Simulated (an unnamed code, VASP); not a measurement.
**One calculation of HfNbF3, two programs**

```
Hf Nb F
1.0
     4.49520    0.00000    0.00000
    -2.24760    3.89296    0.00000
     0.00000    0.00000    4.58505
Hf Nb F
1 1 3
Cartesian
  0.0000 0.0000 2.2925
  0.0000 0.0000 0.0000
  2.2476 0.0000 2.2925
  -1.1238 1.9465 2.2925
  1.1238 1.9465 2.2925
```

Alike in both runs: task single point; functional PBE; k mesh 6 × 6 × 4; occupations gaussian, width 0.1 eV; collinear spin.

|  | VASP | unnamed code |
| --- | --- | --- |
| version | VASP 6.6.1 | unnamed code |
| potentials or method | VASP PAW PBE potentials, release 64 (Hf_pv, Nb_sv, F) | scalar-relativistic, plane waves, PAW |
| plane-wave cutoff (eV) | 520 | 420 |
| valence electrons in the cell | 44 | 60 |

The unnamed code gave:

| Property | Result |
| --- | --- |
| gap on the k mesh at the Fermi level (eV) | none |
| pressure (GPa) | 15.2 |
| traceless stress, the component that is largest in VASP (GPa) | 21.76 |
| net moment per atom (μB) | 0.28 |
| size of the moment on the site where the two differ most (μB) | 0.61 |

Question: Estimate VASP's values.

Answer: gap on the k mesh at the Fermi level (eV): none; pressure (GPa): 14.1; traceless stress, the component that is largest in VASP (GPa): 22.11; net moment per atom (μB): 0.28; size of the moment on the site where the two differ most (μB): 0.87.

Site moments also hang on the region over which each program counts them. A gap of «none» marks a metal or a gap that the smearing closes. With one functional, cell and mesh, what is left measures potentials, basis and numerics. VASP's potentials hold 44 valence electrons a cell and the unnamed code's 60, so a difference there can come from the potentials and not from the codes. The unnamed code's warnings: no starting moments.

Spin-orbit coupling is off throughout.

How long it took:

- unnamed code: 26 s of wall time on 1 thread of an Intel Xeon at 2.5 GHz (Skylake/Cascade Lake), started by `dft run input.yaml --threads 1 --pin off --max-ram 2560MiB --backend cpu --events-out ev --progress --plain --runs-dir out`.

Each run was timed once on a shared host, so it is rough. A time includes anything else that the run computed. The unnamed code was a development build.
